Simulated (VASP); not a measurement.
Set up this calculation in VASP 6.6.1, as the native input.

- Task: single point
- Functional: PBE
- Potentials or basis: VASP PAW PBE potentials, release 64 (Cs_sv, H)
- Cutoff: 520 eV
- k mesh: 6 × 6 × 2
- Occupations: fermi-dirac, width 0.19 eV
- Spin: no spin polarisation
- Dipole correction: no
- Further INCAR settings: ALGO = Normal; EDIFF = 1e-06; NBANDS = 18

The structure of CsH lies in POSCAR:

```
CsH
1.0
    5.3394202767     -0.0000000001      0.0000000000
   -2.6697101383      4.6240736011      0.0000000000
    0.0000000000      0.0000000000      6.3516047824
Cs H
2 2
Direct
    0.3642873618      0.7091857273     -0.0738855795
    0.6349470617      0.2907267738      0.4486329200
    0.4430801522      0.6790138460      0.4415443177
    0.6578670780      0.3325221726      0.9669176862
```

One way to write it, as run:

INCAR

```
  PREC = Accurate
  ENCUT = 520
  EDIFF = 1E-6
  ISMEAR = -1
  SIGMA = 0.19
  LREAL = F
  LASPH = T
  NELM = 80
  ALGO = Normal
  ISIF = 2
  LWAVE = F
  LCHARG = T
  GGA = PE
  LELF = T
  LVHAR = T
  NBANDS = 18
```

KPOINTS

```
Automatic mesh
0
Gamma
  6 6 2
```

Potentials or basis: VASP PAW PBE potentials, release 64 (Cs_sv, H).

Run with:

```bash
$ cat potpaw_PBE.64/Cs_sv/POTCAR potpaw_PBE.64/H/POTCAR > POTCAR
$ mpirun -np 1 vasp_std > vasp.out
```

Results of the run:

```yaml
Pressure: 0.5 GPa
Largest_force: 0.369 eV/Å
Band_gap_on_the_k_mesh: 2.60 eV
```

Caveat: the k points lie up to 0.49 Å⁻¹ apart; the atoms stand as in a frame of molecular dynamics; spin-orbit coupling is left out, which moves the levels of the heavy elements.

Run time: 2.8 min on 1 thread of Intel Xeon 8259CL (shared host), peak memory 0.3 GiB.
